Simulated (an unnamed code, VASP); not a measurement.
# V: VASP beside the unnamed code

```
CELL_PARAMETERS angstrom
2.62625 0.00000 0.00000
-1.31312 2.27440 0.00000
0.00000 0.00000 20.87479
ATOMIC_POSITIONS crystal
V 0.00000 0.00000 0.99993
V 0.33333 0.66667 0.11086
V 0.66667 0.33333 0.22176
V 0.00000 0.00000 0.33295
V 0.33333 0.66667 0.44431
V 0.00000 0.00000 0.55584
V 0.33333 0.66667 0.66714
V 0.66667 0.33333 0.77818
V 0.33333 0.66667 0.88902
```

Alike in both runs: functional PBE; k mesh 18 × 18 × 3; occupations gaussian, width 0.1 eV; no spin polarisation.

The unnamed code relaxed the structure, and its values are those at the end. VASP's run is a single point on that final structure, the one shown.

```csv
,VASP,unnamed code
version,VASP 6.6.1,unnamed code
potentials or method,"VASP PAW PBE potentials, release 64 (V_sv)","scalar-relativistic, plane waves, PAW"
plane-wave cutoff (eV),520,420
valence electrons in the cell,117,117
```

|  | VASP | unnamed code | unnamed code less VASP |
| --- | --- | --- | --- |
| gap on the k mesh at the Fermi level (eV) | none | none | - |
| pressure (GPa) | 0.2 | 0.0 | -0.21 |

A gap of «none» marks a metal or a gap that the smearing closes.

Cost of the runs:

|  | VASP | unnamed code |
| --- | --- | --- |
| wall time | not given | 5.2 min |
| run on | 1 core | 2 threads |
| processor | AMD EPYC 7R13 | Arm Neoverse V2 |
| launch command | `mpirun -np 1 vasp_std > vasp.out` | `dft run input.yaml --threads 2 --pin off --max-ram 4096MiB --backend cpu --events-out ev --progress --plain --runs-dir out` |

Each run was timed once on a host shared with other jobs, which can slow it. The unnamed code's time covers its whole relaxation, of 6 steps. The unnamed code was a development build. These times show the scale of the cost.
